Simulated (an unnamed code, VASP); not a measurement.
Given: the input of a run of the unnamed code on CuI.

File input.yaml:

```yaml
crystal:
  lattice:
    - [0.0, 3.0315, 3.0315]
    - [3.0315, 0.0, 3.0315]
    - [3.0315, 3.0315, 0.0]
  atoms:
    - { symbol: I, position: [0.0, 0.0, 0.0] }
    - { symbol: Cu, position: [0.75, 0.75, 0.75] }
hamiltonian:
  xc: rpbe
  pseudopotentials: { kind: paw }
kpoints:
  mp_grid: { grid: [8, 8, 8] }
scf:
  occupations: { method: fermi_dirac, width: 0.05 }
output:
  forces: true
  stress: true
relax:
  f_tol: 0.01
  max_steps: 40
  cell: { stress_tol: 0.05 }
```

Potentials or basis: unnamed-code PAW.

Run with:

```sh
$ dft run input.yaml --threads 2 --pin off --max-ram 5632MiB --backend cpu --events-out ev --progress --plain --runs-dir out
```

Q: Set up the same calculation for VASP 6.6.1. Potentials there: VASP PAW PBE potentials, release 64 (I, Cu).

A: As run (the cutoff follows the program's own potentials):

The input INCAR:

```
PREC = Accurate ; ENCUT = 600
EDIFF = 1E-6 ; ISMEAR = -1
SIGMA = 0.05 ; LREAL = False
LASPH = True ; NELM = 60
ALGO = Normal ; ISIF = 3
LWAVE = False ; LCHARG = False
GGA = RP ; IBRION = 2
NSW = 60 ; EDIFFG = -0.01
```

The input KPOINTS:

```
regular mesh
0
Gamma
  8 8 8
```

POSCAR

```
CuI
1.0
    0.0000000000      3.0315000000      3.0315000000
    3.0315000000      0.0000000000      3.0315000000
    3.0315000000      3.0315000000      0.0000000000
I Cu
1 1
Direct
    0.0000000000      0.0000000000      0.0000000000
    0.7500000000      0.7500000000      0.7500000000
```

Potentials or basis: VASP PAW PBE potentials, release 64 (I, Cu).

Run with:

```bash
$ cat potpaw_PBE.64/I/POTCAR potpaw_PBE.64/Cu/POTCAR > POTCAR
$ mpirun -np 1 vasp_std > vasp.out
```

Both were run:

|  | VASP | unnamed code | unnamed code less VASP |
| --- | --- | --- | --- |
| relaxed volume (Å³/atom) | 29.76 | 29.69 | -0.069 |
| relaxed length of the cell vector where the two differ most in proportion (Å) | 4.383 | 4.379 | -0.0034 |

VASP's potentials were made for PBE, not for RPBE. VASP's potentials hold 18 valence electrons a cell and the unnamed code's 36, so a difference there can come from the potentials and not from the codes.

Spin-orbit coupling is off throughout. Noted on the unnamed code's run: the plane-wave basis is chosen anew once the cell has moved, so the energies of steps on either side of that aren't comparable.

Run times:

|  | unnamed code | VASP |
| --- | --- | --- |
| wall time | 18 s | not given |
| run on | 2 threads | 1 core |
| processor | Intel Xeon at 2.5 GHz (Skylake/Cascade Lake) | Intel Xeon Platinum 8488C (Sapphire Rapids) |
| launch command | `dft run input.yaml --threads 2 --pin off --max-ram 5632MiB --backend cpu --events-out ev --progress --plain --runs-dir out` | `mpirun -np 1 vasp_std > vasp.out` |

Each time is that of a single run on a shared host, so it is rough. The unnamed code's time covers its whole relaxation, of 4 steps. The unnamed code was a development build. These times show the scale of the cost.
